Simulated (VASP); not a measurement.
AlV2N3: relaxation of cell and atoms with PBE

Crystal: AlV2N3.

```
Al V N
1.0
     2.92993    0.00000    0.00000
    -1.46496    2.53739    0.00000
     0.00000    0.00000    7.03978
Al V N
1 2 3
Direct
  0.00000 0.00000 0.50000
  0.66667 0.33333 0.85237
  0.33333 0.66667 0.14763
  0.33333 0.66667 0.66200
  0.66667 0.33333 0.33800
  0.00000 0.00000 0.00000
```

```json
{
 "Program": "VASP 6.6.1",
 "Task": "relaxation of cell and atoms",
 "Functional": "PBE",
 "Potentials or basis": "VASP PAW PBE potentials, release 64 (Al, V_sv, N)",
 "Cutoff": "600 eV",
 "k mesh": "6 × 6 × 4",
 "Occupations": "gaussian, width 0.1 eV",
 "Spin": "no spin polarisation",
 "Dipole correction": "no",
 "Further INCAR settings": "ALGO = Normal; EDIFF = 1e-06; IBRION = 2; EDIFFG = -0.04; NSW = 90; ISIF = 3"
}
```

```yaml
Relaxed_volume: 8.75 Å³/atom
Relaxed_cell: a = 2.932 Å, b = 2.932 Å, c = 7.047 Å, α = 90.00°, β = 90.00°, γ = 120.00°
Space_group_after_relaxing_to_0.1_Å: P-3m1 (No. 164)
Ionic_steps: 2
Pressure_after_relaxing: -0.5 GPa
Largest_force_after_relaxing: 0.038 eV/Å
Band_gap_on_the_k_mesh: zero (bands 22 and 23 overlap by 1.25 eV)
```

Forces on the atoms (eV/Å):
```
Al   0.000  0.000  0.000
V    0.000  0.000  0.038
V    0.000  0.000 -0.038
N    0.000  0.000 -0.015
N    0.000  0.000  0.015
N    0.000  0.000  0.000
```

Final structure:
```
Al V N
1.0
     2.93244    0.00000    0.00000
    -1.46622    2.53957    0.00000
     0.00000    0.00000    7.04725
Al V N
1 2 3
Direct
  0.00000 0.00000 0.50000
  0.66667 0.33333 0.85204
  0.33333 0.66667 0.14796
  0.33333 0.66667 0.66186
  0.66667 0.33333 0.33814
  0.00000 0.00000 0.00000
```

Levels at points of the mesh, in eV from the Fermi level:
| k point | band 18 | band 19 | band 20 | band 21 | band 22 | band 23 | band 24 | band 25 | band 26 |
| --- | --- | --- | --- | --- | --- | --- | --- | --- | --- |
| (0.00, 0.00, 0.00) | -1.74 | -1.72 | -1.72 | -1.41 | -1.41 | -0.81 | 0.46 | 0.46 | 0.83 |
| (0.50, 0.00, 0.00) | -3.79 | -3.70 | -3.40 | -3.08 | 0.44 | 0.50 | 1.03 | 1.19 | 1.21 |
| (0.00, 0.00, 0.50) | -2.93 | -2.23 | -2.23 | -1.36 | -1.36 | -0.52 | 0.45 | 0.45 | 0.95 |
| (0.50, 0.00, 0.50) | -4.21 | -4.01 | -2.93 | -2.46 | 0.34 | 0.51 | 0.98 | 1.03 | 1.32 |

Run time: 27 s on 1 thread of Intel(R) Xeon(R) 6975P-C (Granite Rapids) (shared host), peak memory 0.2 GiB.

Caveat: the k points lie up to 0.41 Å⁻¹ apart in the final cell, too coarse for converged energies and pressures of a metal; the run has no spin polarisation. With open d or f shells a metallic result of PBE can be an artefact of self-interaction; +U or a hybrid may open a gap.
